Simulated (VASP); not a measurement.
The system is NbC (Niobocarbide).

```
Nb C
1.0
     0.00000    2.24935    2.24935
     2.24935    0.00000    2.24935
     2.24935    2.24935    0.00000
Nb C
1 1
Direct
  0.00000 0.00000 0.00000
  0.50000 0.50000 0.50000
```

Program: VASP 6.6.1. Alike in all runs: task single point; no spin polarisation; cell as given; k mesh 10 × 10 × 10; cutoff (eV) 600; smearing fermi-dirac 0.05 eV.

Question: Order these runs on this cell by their pressure, lowest first.
A. level PBE; potentials or basis VASP PAW PBE potentials, release 64 (Nb_sv, C)
B. level LDA; potentials or basis VASP PAW LDA potentials, release 64 (Nb_sv, C)
C. level PBEsol; potentials or basis VASP PAW PBE potentials, release 64 (Nb_sv, C)

Answer: B (-14.7 GPa), C (-10.4 GPa), A (-3.4 GPa).

Caveats: the PAW data sets were made with another functional, which shifts forces and pressure a little (some runs).

Timing: 3 timed runs behind this (inputs of 2 atoms) needed 24 to 25 s of wall time each, on one MPI rank of Intel Xeon 6975P-C or Intel Xeon Platinum 8375C (Ice Lake). The hosts were shared, so the times are rough.
